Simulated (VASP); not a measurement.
Si6O11 (a cell with a defect), 17 atoms in the cell. The cell holds a defect, 17 atoms: a = 4.867 Å, b = 5.365 Å, c = 8.429 Å, α = 90.00°, β = 90.00°, γ = 90.00°.  This cell differs from its parent crystal: atoms taken out, atom 12 moved 0.500 of the way to it and -0.375 Å across, host rigid.

| Item | Value |
| --- | --- |
| Program | VASP 6.6.1 |
| Task | single point |
| Functional | LDA |
| Potentials or basis | VASP PAW LDA potentials, release 64 (Si, O) |
| Cutoff | 520 eV |
| k mesh | 4 × 4 × 2 |
| Occupations | gaussian, width 0.05 eV |
| Spin | no spin polarisation |
| Dipole correction | no |
| Charge | 2 |
| Further INCAR settings | LREAL = Auto; ALGO = Normal; EDIFF = 1e-06; NBANDS = 59; NELECT = 88.0 |

Potentials or basis: VASP PAW LDA potentials, release 64 (Si, O).

Command:

```console
$ cat potpaw_LDA.64/Si/POTCAR potpaw_LDA.64/O/POTCAR > POTCAR
$ mpirun -np 1 vasp_std > vasp.out
```

Hardware: 1 thread of Intel(R) Xeon(R) Platinum 8375C CPU @ 2.90GHz (Ice Lake), with other jobs on the host.

**Question.** Estimate the wall time of this run.

**Answer.** Run time: 5.4 min on 1 thread of Intel(R) Xeon(R) Platinum 8375C CPU @ 2.90GHz (Ice Lake) (shared host), peak memory 0.31 GiB. Counts: scf iterations 15, k points 20.
